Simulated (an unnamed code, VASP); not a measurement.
MnSi6 in VASP and in the unnamed code

```xyz
7
Lattice="4.9216 0.0000 0.0000 0.0000 4.9216 0.0000 0.0000 0.0000 4.9216" Properties=species:S:1:pos:R:3 pbc="T T T"
Mn    0.0000    0.0000    0.0000
Si    1.0335    2.4608    2.4608
Si    2.4608    1.0335    2.4608
Si    3.8881    2.4608    2.4608
Si    2.4608    3.8881    2.4608
Si    2.4608    2.4608    1.0335
Si    2.4608    2.4608    3.8881
```

Change from the starting cell: species swapped into the SiB6 type (Pm-3m, No. 221).

Alike in both runs: task relaxation of cell and atoms; functional PBE; k mesh 4 × 4 × 4; occupations gaussian, width 0.1 eV; collinear spin.

```csv
,VASP,unnamed code
version,VASP 6.6.1,unnamed code
potentials or method,"VASP PAW PBE potentials, release 64 (Mn_pv, Si), cutoff 600 eV","scalar-relativistic, plane waves, PAW"
valence electrons in the cell,37,39
```

```csv
,VASP,unnamed code,unnamed code less VASP
"gap on the k mesh at the Fermi level, each at its own relaxed structure (eV)",none,none,-
net moment per atom (μB),0.69,0.69,+0.001
size of the moment on the site where the two differ most (μB),4.58,5.00,+0.415
relaxed volume (Å³/atom),27.46,27.43,-0.024
relaxed cell length with the largest relative difference (Å),5.771,5.769,-0.0017
```

Site moments also hang on the region over which each program counts them. A gap of «none» marks a metal or a gap that the smearing closes. VASP's potentials hold 37 valence electrons a cell and the unnamed code's 39, so a difference there can come from the potentials and not from the codes.

Noted on VASP's run: the volume moved by over 15 %.

Cost of the runs:

- unnamed code: 46 s of wall time on 1 thread of an Intel Xeon Platinum 8488C (Sapphire Rapids), started by `dft run input.yaml --threads 1 --pin off --max-ram 2560MiB --backend cpu --events-out ev --progress --plain --runs-dir out`.

Each time is that of a single run on a shared host, so it is rough. The unnamed code's time covers its whole relaxation, of 9 steps. The unnamed code was a development build. These times show the scale of the cost.
